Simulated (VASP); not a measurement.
# AlGa3Sb2 (P-6m2) in VASP: single point with PBE

Aim: the single point of AlGa3Sb2 with PBE.

Everything below comes from runs of VASP 6.6.1. Logs are shortened: lines on timing, memory, paths and dates and some standing lists are left out, and cuts for length are marked.

## 1. The cell of the first run

Symmetry: P-6m2, No. 187, hexagonal system. Conventional cell: a = 4.408 Å, b = 4.408 Å, c = 8.204 Å, α = 90.00°, β = 90.00°, γ = 120.00°. Al (site symmetry -6m2) has 3 Ga at 2.54 Å and 6 Sb at 3.16 Å within 3.4 Å. Within 3.4 Å of Ga (site symmetry -6m2) lie 3 Ga at 2.54 Å and 6 Sb at 3.38 Å. Within 3.4 Å of Ga (site symmetry -6m2) lie 3 Al at 2.54 Å and 6 Sb at 3.16 Å. Within 3.4 Å of Ga (site symmetry -6m2) lie 3 Ga at 2.54 Å and 6 Sb at 3.38 Å. Within 4.2 Å of Sb (site symmetry 3m) lie 3 Al at 3.16 Å and 9 Ga at 3.16 to 3.38 Å and 1 Sb at 3.76 Å.

The cell was generated, and may not be a known phase.

## 2. Single point, PBE

INCAR

```
SYSTEM = AlGa3Sb2
ALGO = Normal ; EDIFF = 1E-6
ENCUT = 500 ; GGA = PE
GGA_COMPAT = .FALSE. ; ISIF = 2
ISMEAR = 0 ; LASPH = .TRUE.
LCHARG = .FALSE. ; LREAL = .FALSE.
LWAVE = .FALSE. ; NBANDS = 35
NELM = 120 ; PREC = Accurate
SIGMA = 0.2
```

KPOINTS

```
k-points
0
G
  4 4 2
  0 0 0
```

POSCAR

```
AlGa3Sb2
1.0
    4.4080632311      0.0000000000      0.0000000000
   -2.2040316155      3.8174947396      0.0000000000
    0.0000000000      0.0000000000      8.2042103109
Al Ga Sb
1 3 2
Direct
    0.3333333333      0.6666666667      0.0000000000
    0.3333333333      0.6666666667      0.5000000000
    0.6666666667      0.3333333333      0.0000000000
    0.6666666667      0.3333333333      0.5000000000
    0.0000000000      0.0000000000      0.2290541578
    0.0000000000      0.0000000000      0.7709458422
```

Potentials or basis: VASP PAW PBE potentials, release 64 (Al, Ga_d, Sb).

The run is started by

```
$ cat potpaw_PBE.64/Al/POTCAR potpaw_PBE.64/Ga_d/POTCAR potpaw_PBE.64/Sb/POTCAR > POTCAR
$ mpirun -np 1 vasp_std > vasp.out
```

OUTCAR:

```text
SYSTEM = AlGa3Sb2
   EDIFF = 1E-6
   ENCUT = 500
   GGA = PE
   ISIF = 2
   ISMEAR = 0
   LASPH = .TRUE.
   LREAL = .FALSE.
   NELM = 120
   PREC = Accurate

 ion  position               nearest neighbor table
   1  0.333  0.667  0.000-   3 2.54   3 2.54   3 2.54   6 3.16   5 3.16   6 3.16   5 3.16   6 3.16
                             5 3.16
   2  0.333  0.667  0.500-   4 2.54   4 2.54   4 2.54
   3  0.667  0.333  0.000-   1 2.54   1 2.54   1 2.54   6 3.16   5 3.16   5 3.16   6 3.16   5 3.16
                             6 3.16
   4  0.667  0.333  0.500-   2 2.54   2 2.54   2 2.54
   5  0.000  0.000  0.229-   1 3.16   3 3.16   1 3.16   3 3.16   3 3.16   1 3.16   6 3.76
   6  0.000  0.000  0.771-   1 3.16   3 3.16   1 3.16   3 3.16   3 3.16   1 3.16   5 3.76

  LATTYP: Found a hexagonal cell.
 ALAT       =     4.4080632311
 C/A-ratio  =     1.8611825377

  Lattice vectors:

 A1 = (   4.4080632311,   0.0000000000,   0.0000000000)
 A2 = (  -2.2040316155,   3.8174947396,   0.0000000000)
 A3 = (   0.0000000000,   0.0000000000,   8.2042103109)

Analysis of symmetry for initial positions (statically):
=====================================================================
 Subroutine PRICEL returns:
 Original cell was already a primitive cell.

 Routine SETGRP: Setting up the symmetry group for a
 hexagonal supercell.

 Subroutine GETGRP returns: Found 12 space group operations
 (whereof 12 operations were pure point group operations)
 out of a pool of 24 trial point group operations.

The static configuration has the point symmetry D_3h.

Analysis of symmetry for dynamics (positions and initial velocities):
=====================================================================
 Subroutine PRICEL returns:
 Original cell was already a primitive cell.

 Routine SETGRP: Setting up the symmetry group for a
 hexagonal supercell.

 Subroutine GETGRP returns: Found 12 space group operations
 (whereof 12 operations were pure point group operations)
 out of a pool of 24 trial point group operations.

The dynamic configuration has the point symmetry D_3h.

 Subroutine INISYM returns: Found 12 space group operations
 (whereof 12 operations are pure point group operations),
 and found     1 'primitive' translations

----------------------------------------------------------------------------------------

                                     Primitive cell

[... 82 lines left out ...]
   LREAL  =      F    real-space projection
   EDIFFG = 0.1E-04   stopping-criterion for IOM
   NSW    =      0    number of steps for IOM
   IBRION =     -1    ionic relax: 0-MD 1-quasi-New 2-CG
   NFREE  =      0    steps in history (QN), initial steepest desc. (CG)
   ISIF   =      2    stress and relaxation
   ISYM   =      2    0-nonsym 1-usesym 2-fastsym
   POTIM  = 0.5000    time-step for ionic-motion
   TEBEG  =    0.0;   TEEND  =   0.0 temperature during run
   PSTRESS=    0.0 pullay stress
   NELECT =      52.0000    total number of electrons
   NUPDOWN=      -1.0000    fix difference up-down
   EMIN   =  10.00;   EMAX   =-10.00  energy-range for DOS
   EFERMI =   0.00;   METHOD = LEGACY
   ISMEAR =     0;   SIGMA  =   0.20  broadening in eV -4-tet -1-fermi 0-gaus
   EFERMI_NEDOS =   21; number of points for ismear=-14 and -15
   IALGO  =     38    algorithm
   IMIX   =      4    mixing-type and parameters
     AMIX     =   0.40;   BMIX     =  1.00
     AMIX_MAG =   1.60;   BMIX_MAG =  1.00
  volume/ion in A,a.u.               =      23.01       155.28
  Fermi-wavevector in a.u.,A,eV,Ry     =   1.182283  2.234192 19.018143  1.397794
  Thomas-Fermi vector in A             =   2.318541
   LORBIT       =      0    0 simple, 1 ext, 2 COOP (PROOUT), +10 PAW based schemes
   GGA     = PE    functional components
   LHFCALC =     F    Hartree Fock is set to
   AEXX    =    0.0000 exact exchange contribution
   IVDW    =     0    specifies the selected vdW correction
   LEPSILON=     F    determine dielectric tensor
   LRPA    =     F    only Hartree local field effects (RPA)
 non-spin polarized calculation
 Gauss-broadening in eV      SIGMA  =   0.20
  energy-cutoff  :      500.00
  volume of cell :      138.06
 maximum number of plane-waves:      3512
   NGX = 17   NGY = 17   NGZ = 29

 number of electron      52.0000003 magnetization

 Free energy of the ion-electron system (eV)
  ---------------------------------------------------
  ext. energy  EPLUGINS =         0.00000000
  ---------------------------------------------------
  free energy    TOTEN  =       -19.75484979 eV

  energy without entropy =      -19.66955863  energy(sigma->0) =      -19.71220421

 E-fermi :   5.9750     XC(G=0): -10.1177

 val. band max:        5.9592889787   @ k =   0.0000   0.0000   0.5000
 cond. band min:       5.9781799884   @ k =   0.2500   0.2500   0.5000
 fundamental gap:      0.0188910098
 Fermi energy:         5.9750281463

 k-point     1 :       0.0000    0.0000    0.0000
  band No.  band energies     occupation
      1      -8.9556      2.00000
      2      -8.8561      2.00000
      3      -8.8561      2.00000
      4      -8.8409      2.00000
      5      -8.8409      2.00000
      6      -8.7214      2.00000
[... 293 lines left out ...]
     34      12.0209      0.00000
     35      12.1583      0.00000

------------------------ aborting loop because EDIFF is reached ----------------------------------------

  FORCE on cell =-STRESS in cart. coord.  units (eV):
  Direction    XX          YY          ZZ          XY          YZ          ZX
  --------------------------------------------------------------------------------------
  -------------------------------------------------------------------------------------
  Total        0.0426383      0.0426383     -0.5601183      0.0000000      0.0000000      0.0000000
  in kB        0.4948200      0.4948200     -6.5002087      0.0000000      0.0000000      0.0000000
  external PRESSURE =      -1.8368563 kB  Pullay stress =       0.0000000 kB

 VOLUME and BASIS-vectors are now :
 -----------------------------------------------------------------------------
  energy-cutoff  :      500.00
  volume of cell :      138.06
      direct lattice vectors                 reciprocal lattice vectors
     4.408063231  0.000000000  0.000000000     0.226857000  0.130975950  0.000000000
    -2.204031615  3.817494740  0.000000000     0.000000000  0.261951900  0.000000000
     0.000000000  0.000000000  8.204210311     0.000000000  0.000000000  0.121888635

 POSITION                                       TOTAL-FORCE (eV/Angst)
 -----------------------------------------------------------------------------------
     -0.00000      2.54500      0.00000         0.000000      0.000000      0.000000
     -0.00000      2.54500      4.10211        -0.000000      0.000000      0.000000
      2.20403      1.27250      0.00000         0.000000      0.000000      0.000000
      2.20403      1.27250      4.10211        -0.000000      0.000000      0.000000
      0.00000      0.00000      1.87921        -0.000000     -0.000000      0.019792
      0.00000      0.00000      6.32500         0.000000      0.000000     -0.019792
 -----------------------------------------------------------------------------------
    total drift:                               -0.000003      0.000001     -0.000000

  FREE ENERGIE OF THE ION-ELECTRON SYSTEM (eV)
  ---------------------------------------------------
  free  energy   TOTEN  =       -19.7548497873 eV

  energy  without entropy=      -19.6695586342  energy(sigma->0) =      -19.71220421
```

OSZICAR:

```text
N       E                     dE             d eps       ncg     rms          rms(c)
DAV:   1     0.360224287811E+03    0.36022E+03   -0.22785E+04   569   0.197E+03
DAV:   2     0.284004907383E+02   -0.33182E+03   -0.32285E+03   600   0.479E+02
DAV:   3    -0.178686150660E+02   -0.46269E+02   -0.45330E+02   688   0.137E+02
DAV:   4    -0.199322687742E+02   -0.20637E+01   -0.20300E+01   639   0.293E+01
DAV:   5    -0.199908824169E+02   -0.58614E-01   -0.58550E-01   808   0.504E+00    0.371E+00
DAV:   6    -0.197864517600E+02    0.20443E+00   -0.30491E-01   652   0.455E+00    0.200E+00
DAV:   7    -0.197583822130E+02    0.28070E-01   -0.14689E-01   684   0.252E+00    0.634E-01
DAV:   8    -0.197550179936E+02    0.33642E-02   -0.14646E-02   663   0.130E+00    0.199E-01
DAV:   9    -0.197547970266E+02    0.22097E-03   -0.24201E-03   719   0.825E-01    0.944E-02
DAV:  10    -0.197548333463E+02   -0.36320E-04   -0.62596E-04   658   0.654E-01    0.272E-02
DAV:  11    -0.197548453199E+02   -0.11974E-04   -0.19770E-04   678   0.229E-01    0.957E-03
DAV:  12    -0.197548497399E+02   -0.44201E-05   -0.53872E-05   858   0.506E-02    0.657E-03
DAV:  13    -0.197548497873E+02   -0.47390E-07   -0.53595E-06   521   0.144E-02
   1 F= -.19754850E+02 E0= -.19712204E+02  d E =-.852912E-01
```

stdout:

```text
POSCAR found type information on POSCAR AlGaSb
 POSCAR found :  3 types and       6 ions
 scaLAPACK will be used
 LDA part: xc-table for (Slater+PW92), standard interpolation
 POSCAR, INCAR and KPOINTS ok, starting setup
 FFT: planning ... GRIDC
 FFT: planning ... GRID_SOFT
 FFT: planning ... GRID
 WAVECAR not read
 entering main loop
```

Run time: 33 s. Hardware: 1 thread of Intel Xeon 8481C, shared host; peak memory 0.24 GiB.

Results:

* Free energy: -19.7548 eV
* Pressure: -0.2 GPa
* Largest force: 0.020 eV/Å
* Band gap on the k mesh: zero (bands 26 and 27 overlap by 1.25 eV)

Forces on the atoms (eV/Å):
```
Al   0.000  0.000  0.000
Ga   0.000  0.000  0.000
Ga   0.000  0.000  0.000
Ga   0.000  0.000  0.000
Sb   0.000  0.000  0.020
Sb   0.000  0.000 -0.020
```

Levels at points of the mesh, in eV from the Fermi level:
```csv
k point,band 22,band 23,band 24,band 25,band 26,band 27,band 28,band 29,band 30,band 31
"(0.00, 0.00, 0.00)",-0.97,-0.09,-0.09,0.47,0.47,0.50,0.70,0.70,0.99,1.22
"(0.50, 0.00, 0.00)",-3.66,-3.11,-0.95,-0.82,-0.49,0.07,1.15,1.43,1.64,2.42
"(0.00, 0.00, 0.50)",-0.77,-0.39,-0.02,-0.02,0.05,0.05,0.51,0.51,0.71,1.42
"(0.50, 0.00, 0.50)",-2.81,-2.54,-2.09,-1.80,-1.22,-0.75,1.35,2.28,2.78,2.99
```

Caveat: the k points lie up to 0.41 Å⁻¹ apart, too coarse for converged energies and pressures of a metal; spin-orbit coupling is left out, which moves the levels of the heavy elements.
